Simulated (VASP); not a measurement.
Wanted: the native input for a VASP 6.6.1 run.

| Quantity | Value |
| --- | --- |
| Task | relaxation of cell and atoms |
| Functional | PBE |
| Potentials or basis | VASP PAW PBE potentials, release 64 (B, P) |
| Cutoff | 600 eV |
| k mesh | 18 × 18 × 18 |
| Occupations | gaussian, width 0.1 eV |
| Spin | no spin polarisation |
| Dipole correction | no |
| Further INCAR settings | ALGO = Normal; EDIFF = 1e-06; IBRION = 2; EDIFFG = -0.01; NSW = 100; ISIF = 3 |

The structure of BP lies in POSCAR:

```
BP
1.0
    0.0000000000      3.0514170932      4.7262022096
    1.5424471776      0.0000000000      4.7262022096
    1.5424471776      3.0514170932      0.0000000000
B P
2 2
Direct
    0.8145466745      0.8145466745      0.1854533255
    0.0645466745      0.0645466745      0.4354533255
    0.1854533255      0.1854533255      0.8145466745
    0.4354533255      0.4354533255      0.0645466745
```

These files were run (other wordings do the same):

INCAR

```
PREC = Accurate
ENCUT = 600
EDIFF = 1E-6
ISMEAR = 0
SIGMA = 0.1
LREAL = F
LASPH = T
NELM = 100
ALGO = Normal
ISIF = 3
LWAVE = F
LCHARG = F
GGA = PE
IBRION = 2
NSW = 100
EDIFFG = -0.01
```

KPOINTS

```
Automatic mesh
0
Gamma
  18 18 18
```

Potentials or basis: VASP PAW PBE potentials, release 64 (B, P).

Run with:

```bash
$ cat potpaw_PBE.64/B/POTCAR potpaw_PBE.64/P/POTCAR > POTCAR
$ mpirun -np 1 vasp_std > vasp.out
```

Results of the run:

```json
{"Relaxed volume": "11.11 Å³/atom", "Relaxed cell": "a = 5.624 Å, b = 4.970 Å, c = 3.418 Å, α = 81.96°, β = 61.05°, γ = 37.00°", "Space group after relaxing (to 0.05 Å)": "Fdd2 (No. 43)", "Energy gained by relaxing": "0.0 meV/atom", "Ionic steps": "3", "Pressure after relaxing": "0.0 GPa", "Largest force after relaxing": "0.003 eV/Å"}
```

It took 22 min on 1 thread of Intel(R) Xeon(R) Platinum 8375C CPU @ 2.90GHz (Ice Lake), with other jobs on the host, peak memory 0.64 GiB.
